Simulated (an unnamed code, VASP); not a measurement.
RbCl: VASP beside the unnamed code

```xyz
2
Lattice="0.0000 3.3223 3.3036 3.3223 0.0000 3.3036 3.3223 3.3223 0.0000" Properties=species:S:1:pos:R:3 pbc="T T T"
Rb    0.0000    0.0000    0.0000
Cl    3.3223    3.3223    3.3036
```

Change from the starting cell: epitaxial_xy strain +0.5%.

Alike in both runs: task single point; functional r2SCAN; k mesh 6 × 6 × 6; no spin polarisation.

|  | VASP | unnamed code |
| --- | --- | --- |
| version | VASP 6.6.1 | unnamed code |
| potentials or method | VASP PAW PBE potentials, release 64 (Rb_sv, Cl) | plane waves, PAW |
| plane-wave cutoff (eV) | 550 | 500 |
| occupations | gaussian, width 0.01 eV | fixed |
| valence electrons in the cell | 16 | 16 |

|  | VASP | unnamed code | unnamed code less VASP |
| --- | --- | --- | --- |
| gap on the k mesh at the Fermi level (eV) | 5.52 | 5.52 | -0.001 |
| pressure (GPa) | -0.1 | -0.1 | -0.01 |
| traceless stress, the component that is largest in VASP (GPa) | 0.13 | 0.13 | -0.002 |

VASP's potentials were made for PBE, not for r2SCAN.

Time and hardware:

|  | VASP | unnamed code |
| --- | --- | --- |
| wall time | not given | 2.9 s |
| run on | 1 core | 2 threads |
| processor | Intel Xeon Platinum 8259CL (Skylake/Cascade Lake) | AMD EPYC 7R13 (Zen 3) |
| launch command | `mpirun -np 1 vasp_std > vasp.out` | `dft run input.yaml --threads 2 --pin off --max-ram 2211MiB --backend cpu --events-out ev --progress --plain --runs-dir out` |

Each run was timed once on a shared host, so it is rough. A time includes anything else that the run computed. The unnamed code was a development build.
